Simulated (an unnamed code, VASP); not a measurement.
**Sc in VASP and in the unnamed code**

File INCAR:

```
PREC = Accurate
ENCUT = 500
EDIFF = 1E-6
ISMEAR = -1
SIGMA = 0.1
LREAL = F
LASPH = T
NELM = 120
ALGO = Normal
ISIF = 2
LWAVE = F
LCHARG = F
GGA = PE
NBANDS = 12
GGA_COMPAT = F
```

File KPOINTS:

```
regular mesh
0
Gamma
  13 13 13
```

Contents of POSCAR:

```
Sc
1.0
    0.0000000000      2.4021337243      2.4021337243
    2.4021337243      0.0000000000      2.4021337243
    2.4021337243      2.4021337243      0.0000000000
Sc
1
Direct
    0.0000000000      0.0000000000      0.0000000000
```

Input for the unnamed code:

```yaml
crystal:
  lattice:
    - [0.0, 2.4021337243, 2.4021337243]
    - [2.4021337243, 0.0, 2.4021337243]
    - [2.4021337243, 2.4021337243, 0.0]
  atoms:
    - { symbol: Sc, position: [0.0, 0.0, 0.0] }
hamiltonian:
  xc: pbe
  pseudopotentials:
    kind: paw
    paw:
      Sc: "pseudopotentials/Sc.paw"
basis:
  ecutwfc: 420
  fft_grid_basis: typed
kpoints:
  mp_grid: { grid: [13, 13, 13], shift: [0, 0, 0] }
magnetization:
  spin_polarized: false
scf:
  occupations: { method: fermi_dirac, width: 0.1 }
  lower_state_search: "off"
output:
  stress: true
  write_density: true
  write_potential: true
  elf: true
  volumetric_format: npy
```

Alike in both runs: task single point; functional PBE; k mesh 13 × 13 × 13; occupations fermi-dirac, width 0.1 eV; no spin polarisation.

|  | VASP | unnamed code |
| --- | --- | --- |
| version | VASP 6.6.1 | unnamed code |
| potentials or method | VASP PAW PBE potentials, release 64 (Sc_sv) | plane waves (420 eV) with PAW, scalar-relativistic |
| plane-wave cutoff (eV) | 500 | 420 |
| valence electrons in the cell | 11 | 11 |

|  | VASP | unnamed code | unnamed code less VASP |
| --- | --- | --- | --- |
| pressure (GPa) | -4.8 | -4.8 | 0.00 |

The functional is the same, so the differences come from potentials, cutoffs and numerics.

How long it took:

|  | VASP | unnamed code |
| --- | --- | --- |
| wall time | not given | 3.4 s |
| run on | 1 core | 1 thread |
| processor | Intel Xeon 8259CL | Intel Xeon Platinum 8259CL (Skylake/Cascade Lake) |
| launch command | `mpirun -np 1 vasp_std > vasp.out` | `dft run input.yaml --threads 1 --pin off --max-ram 3584MiB --backend cpu --events-out ev --progress --plain --runs-dir out` |

Each run was timed once on a shared host, so it is rough. A run may also have computed things that aren't shown. The unnamed code was a development build. These times show the scale of the cost.
